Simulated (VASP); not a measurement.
# Sn (Fd-3m) in VASP: settings compared, part 2 of 2

VASP 6.6.1. Earlier steps stand in the parts before.

### Step 3. Single point, r2SCAN+D4

This run uses another cell than the first one, of 35.04 Å³/atom.

Contents of POSCAR:

```
Sn
1.0
    0.0000000000      3.2722486416      3.2722486416
    3.2722486416      0.0000000000      3.2722486416
    3.2722486416      3.2722486416      0.0000000000
Sn
2
Direct
    0.7500000000      0.7500000000      0.7500000000
    0.5000000000      0.5000000000      0.5000000000
```

Contents of INCAR.step1:

```
PREC     = Accurate       # precision mode
ENCUT    = 520            # plane-wave cutoff, eV
ISMEAR   = -1             # smearing method
SIGMA    = 0.05           # smearing width, eV
LREAL    = F              # projectors in reciprocal space
LASPH    = T              # aspherical terms in the spheres
NELM     = 80             # most SCF steps
NBANDS   = 21             # bands
GGA      = PE             # functional
ALGO     = Normal         # electronic algorithm
EDIFF    = 1E-4           # SCF threshold, eV
LWAVE    = T              # write WAVECAR
LCHARG   = F              # write CHGCAR
```

Contents of INCAR.step2:

```
PREC     = Accurate       # precision mode
ENCUT    = 520            # plane-wave cutoff, eV
EDIFF    = 1E-6           # SCF threshold, eV
ISMEAR   = -1             # smearing method
SIGMA    = 0.05           # smearing width, eV
LREAL    = F              # projectors in reciprocal space
LASPH    = T              # aspherical terms in the spheres
NELM     = 80             # most SCF steps
ALGO     = Normal         # electronic algorithm
ISIF     = 2              # what is computed and relaxed
LWAVE    = F              # write WAVECAR
LCHARG   = F              # write CHGCAR
METAGGA  = R2SCAN         # meta-GGA
LMIXTAU  = T            
IVDW     = 13             # dispersion correction
VDW_S6   = 1.0          
VDW_S8   = 0.6018749    
VDW_A1   = 0.51559235   
VDW_A2   = 5.77342911   
NBANDS   = 21             # bands
ISTART   = 1
```

Contents of KPOINTS:

```
Automatic mesh
0
Gamma
  7 7 7
```

Potentials or basis: VASP PAW PBE potentials, release 64 (Sn_d).

Started as:

```
$ cat potpaw_PBE.64/Sn_d/POTCAR > POTCAR
$ cp INCAR.step1 INCAR
$ mpirun -np 1 vasp_std > vasp.out
$ cp INCAR.step2 INCAR
$ mpirun -np 1 vasp_std > vasp.out
```

Run time: 53 s. Hardware: 1 thread of Intel Xeon Platinum 8488C (Sapphire Rapids), shared host; peak memory 0.21 GiB.

It converged, with:

| Quantity | Value |
| --- | --- |
| Free energy | -49.7004 eV |
| Pressure | 0.0 GPa |
| Band gap on the k mesh | zero (filled and empty bands touch) |
| Dispersion energy per atom | -0.110 eV |

Levels at points of the mesh, in eV from the Fermi level:
| k point | band 12 | band 13 | band 14 | band 15 | band 16 | band 17 |
| --- | --- | --- | --- | --- | --- | --- |
| (0.00, 0.00, 0.00) | -0.54 | 0.01 | 0.01 | 0.01 | 2.22 | 2.22 |

Caveat: the PAW data sets were made with another functional, which shifts forces and pressure a little; spin-orbit coupling is left out, which moves the levels of the heavy elements.

### Step 4. Single point, r2SCAN

This run uses another cell than the first one, of 35.41 Å³/atom.

Contents of POSCAR:

```
Sn
1.0
    0.0000000000      3.2838724769      3.2838724769
    3.2838724769      0.0000000000      3.2838724769
    3.2838724769      3.2838724769      0.0000000000
Sn
2
Direct
    0.7500000000      0.7500000000      0.7500000000
    0.5000000000      0.5000000000      0.5000000000
```

Contents of INCAR.step1:

```
SYSTEM = Sn
PREC = Accurate ; ENCUT = 520
ISMEAR = -1 ; SIGMA = 0.05
LREAL = .FALSE. ; LASPH = .TRUE.
NELM = 80 ; NBANDS = 21
GGA = PE ; ALGO = Normal
EDIFF = 1E-4 ; LWAVE = .TRUE.
LCHARG = .FALSE.
```

Contents of INCAR.step2:

```
SYSTEM = Sn
PREC = Accurate ; ENCUT = 520
EDIFF = 1E-6 ; ISMEAR = -1
SIGMA = 0.05 ; LREAL = .FALSE.
LASPH = .TRUE. ; NELM = 80
ALGO = Normal ; ISIF = 2
LWAVE = .FALSE. ; LCHARG = .FALSE.
METAGGA = R2SCAN ; LMIXTAU = .TRUE.
NBANDS = 21 ; ISTART = 1
```

Contents of KPOINTS:

```
regular mesh
0
G
  7 7 7
  0 0 0
```

Started as:

```
$ cat potpaw_PBE.64/Sn_d/POTCAR > POTCAR
$ cp INCAR.step1 INCAR
$ mpirun -np 1 vasp_std > vasp.out
$ cp INCAR.step2 INCAR
$ mpirun -np 1 vasp_std > vasp.out
```

Run time: 60 s. Hardware: 1 thread of Intel Xeon Platinum 8488C (Sapphire Rapids), shared host; peak memory 0.21 GiB.

Results (log left out):

| Item | Value |
| --- | --- |
| Free energy | -49.4809 eV |
| Pressure | 0.0 GPa |
| Band gap on the k mesh | zero (filled and empty bands touch) |

Levels at points of the mesh, in eV from the Fermi level:
```csv
k point,band 11,band 12,band 13,band 14,band 15,band 16,band 17,band 18
"(0.00, 0.00, 0.00)",-10.87,-0.61,0.02,0.02,0.02,2.23,2.23,2.23
```

Caveat: the PAW data sets were made with another functional, which shifts forces and pressure a little; spin-orbit coupling is left out, which moves the levels of the heavy elements.

### Step 5. Relaxation of cell and atoms, LDA

This run uses another cell than the first one, of 33.80 Å³/atom.

Contents of INCAR:

```
PREC = Accurate
ENCUT = 600
EDIFF = 1E-6
ISMEAR = -1
SIGMA = 0.05
LREAL = False
LASPH = True
NELM = 100
ALGO = Fast
ISIF = 3
LWAVE = False
LCHARG = False
GGA = CA
IBRION = 2
NSW = 60
EDIFFG = -0.01
```

Contents of KPOINTS:

```
regular mesh
0
Gamma
  7 7 7
```

Contents of POSCAR:

```
Sn
1.0
    0.0000000000      3.2333428000      3.2333428000
    3.2333428000      0.0000000000      3.2333428000
    3.2333428000      3.2333428000      0.0000000000
Sn
2
Direct
    0.7500000000      0.7500000000      0.7500000000
    0.5000000000      0.5000000000      0.5000000000
```

Potentials or basis: VASP PAW LDA potentials, release 64 (Sn_d).

Started as:

```
$ cat potpaw_LDA.64/Sn_d/POTCAR > POTCAR
$ mpirun -np 1 vasp_std > vasp.out
```

OUTCAR:

```text
PREC = Accurate
   ENCUT = 600
   EDIFF = 1E-6
   ISMEAR = -1
   LREAL = False
   LASPH = True
   NELM = 100
   ISIF = 3
   GGA = CA
   IBRION = 2
   NSW = 60
   EDIFFG = -0.01

 ion  position               nearest neighbor table
   1  0.750  0.750  0.750-   2 2.80   2 2.80   2 2.80   2 2.80
   2  0.500  0.500  0.500-   1 2.80   1 2.80   1 2.80   1 2.80

  LATTYP: Found a face centered cubic cell.
 ALAT       =     6.4666856000

[... 653 lines left out ...]

  FORCE on cell =-STRESS in cart. coord.  units (eV):
  Direction    XX          YY          ZZ          XY          YZ          ZX
  --------------------------------------------------------------------------------------
  -------------------------------------------------------------------------------------
  Total       -0.0095740     -0.0095740     -0.0095740      0.0000000      0.0000000      0.0000000
  in kB       -0.2259084     -0.2259084     -0.2259084      0.0000000      0.0000000      0.0000000
  external PRESSURE =      -0.2259084 kB  Pullay stress =       0.0000000 kB

 VOLUME and BASIS-vectors are now :
 -----------------------------------------------------------------------------
  energy-cutoff  :      600.00
  volume of cell :       67.90
      direct lattice vectors                 reciprocal lattice vectors
    -0.000000000  3.238026818  3.238026818    -0.154415027  0.154415027  0.154415027
     3.238026818  0.000000000  3.238026818     0.154415027 -0.154415027  0.154415027
     3.238026818  3.238026818 -0.000000000     0.154415027  0.154415027 -0.154415027

 POSITION                                       TOTAL-FORCE (eV/Angst)
 -----------------------------------------------------------------------------------
      4.85704      4.85704      4.85704         0.000000      0.000000      0.000000
      3.23803      3.23803      3.23803        -0.000000     -0.000000     -0.000000
 -----------------------------------------------------------------------------------
    total drift:                               -0.000000     -0.000000      0.000000

  FREE ENERGIE OF THE ION-ELECTRON SYSTEM (eV)
  ---------------------------------------------------
  free  energy   TOTEN  =        -8.9258846810 eV

  energy  without entropy=       -8.9235294158  energy(sigma->0) =       -8.92470705

 reached required accuracy - stopping structural energy minimisation
```

Run time: 34 s. Hardware: 1 thread of Intel Xeon Platinum 8488C (Sapphire Rapids), shared host; peak memory 0.19 GiB.

Results:

- Free energy: -8.9259 eV
- Relaxed volume: 33.95 Å³/atom
- Relaxed cell: a = 4.579 Å, b = 4.579 Å, c = 4.579 Å, α = 60.00°, β = 60.00°, γ = 60.00°
- Space group after relaxing (to 0.1 Å): Fd-3m (No. 227)
- Energy gained by relaxing: 0.1 meV/atom
- Ionic steps: 2
- Pressure after relaxing: 0.0 GPa
- Band gap on the k mesh: zero (bands 14 and 15 overlap by 0.14 eV)

Step by step:
| step | energy change (eV) | largest force (eV/Å) | pressure (GPa) | volume (Å³) |
| --- | --- | --- | --- | --- |
| 1 | 0.0000 | 0.0000 | 0.14 | 67.61 |
| 2 | -0.0002 | 0.0000 | -0.02 | 67.90 |

Final structure:
```
Sn
1.0
     0.00000    3.23803    3.23803
     3.23803    0.00000    3.23803
     3.23803    3.23803    0.00000
Sn
2
Direct
  0.75000 0.75000 0.75000
  0.50000 0.50000 0.50000
```

Levels at points of the mesh, in eV from the Fermi level:
| k point | band 11 | band 12 | band 13 | band 14 | band 15 | band 16 | band 17 | band 18 |
| --- | --- | --- | --- | --- | --- | --- | --- | --- |
| (0.00, 0.00, 0.00) | -10.59 | -0.65 | 0.18 | 0.18 | 0.18 | 2.24 | 2.24 | 2.24 |

Caveat: spin-orbit coupling is left out, which moves the levels of the heavy elements.

### Step 6. The runs side by side

| task | level | potentials or basis | cell | cutoff (eV) | gap on the mesh (eV) | pressure (GPa) |
| --- | --- | --- | --- | --- | --- | --- |
| single point | r2SCAN+rVV10 | VASP PAW PBE potentials, release 64 (Sn_d) | a = 4.620 Å, angles 60.0°, 2 atoms | 520 | none | 0.0 |
| single point | r2SCAN+D4 | VASP PAW PBE potentials, release 64 (Sn_d) | a = 4.628 Å, angles 60.0°, 2 atoms | 520 | none | 0.0 |
| single point | r2SCAN | VASP PAW PBE potentials, release 64 (Sn_d) | a = 4.644 Å, angles 60.0°, 2 atoms | 520 | none | 0.0 |
| relaxation of cell and atoms | LDA | VASP PAW LDA potentials, release 64 (Sn_d) | relaxed from a = 4.573 Å, angles 60.0°, 2 atoms | 600 | none | 0.0 |

Alike in all rows: no spin polarisation; k mesh 7 × 7 × 7; smearing fermi-dirac 0.05 eV.

Caveats: spin-orbit coupling is left out, which moves the levels of the heavy elements; the PAW data sets were made with another functional, which shifts forces and pressure a little (at least some runs).

Absolute energies hang on the potentials; compare differences alone.
